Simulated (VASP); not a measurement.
Set up this calculation in VASP 6.6.1, as the native input.

* Task: single point
* Functional: PBE
* Potentials or basis: VASP PAW PBE potentials, release 64 (Ga_d, P)
* Cutoff: 500 eV
* k mesh: 6 × 6 × 6
* Occupations: gaussian, width 0.05 eV
* Spin: no spin polarisation
* Dipole correction: no
* Further INCAR settings: ALGO = Normal; EDIFF = 1e-06; NBANDS = 46

The structure of GaP lies in POSCAR:

```
GaP
1.0
    5.5050736220      0.0000000000      0.0000000000
    0.0000000000     -5.5050736220      0.0000000000
    0.0000000000      0.0000000000     -5.5050736220
Ga P
4 4
Direct
    0.0000000000      0.0000000000      0.0000000000
    0.5000000000      0.5000000000      0.0000000000
    0.5000000000      0.0000000000      0.5000000000
    0.0000000000      0.5000000000      0.5000000000
    0.7552438015      0.7552438015      0.7552438015
    0.2500000000      0.2500000000      0.7500000000
    0.2500000000      0.7500000000      0.2500000000
    0.7500000000      0.2500000000      0.2500000000
```

This cell differs from its parent crystal: atom 5 (P) moved +0.050 Å towards its neighbour atom 1 (Ga) at 2.384 Å.

The input as run:

INCAR

```
PREC = Accurate ; ENCUT = 500
EDIFF = 1E-6 ; ISMEAR = 0
SIGMA = 0.05 ; LREAL = F
LASPH = T ; NELM = 120
ALGO = Normal ; ISIF = 2
LWAVE = F ; LCHARG = F
GGA = PE ; NBANDS = 46
GGA_COMPAT = F
```

KPOINTS

```
Automatic mesh
0
Gamma
  6 6 6
```

Potentials or basis: VASP PAW PBE potentials, release 64 (Ga_d, P).

Command:

```bash
$ cat potpaw_PBE.64/Ga_d/POTCAR potpaw_PBE.64/P/POTCAR > POTCAR
$ mpirun -np 1 vasp_std > vasp.out
```

It gave:

* Pressure: 0.0 GPa
* Largest force: 0.601 eV/Å
* Band gap on the k mesh: 1.54 eV

Caveat: the cell differs from its parent crystal (atom 5 (P) moved +0.050 Å towards its neighbour atom 1 (Ga) at 2.384 Å).

Wall time 2.1 min on 1 thread of AMD EPYC 9R45 (Zen 5), on a shared host, peak memory 0.3 GiB.
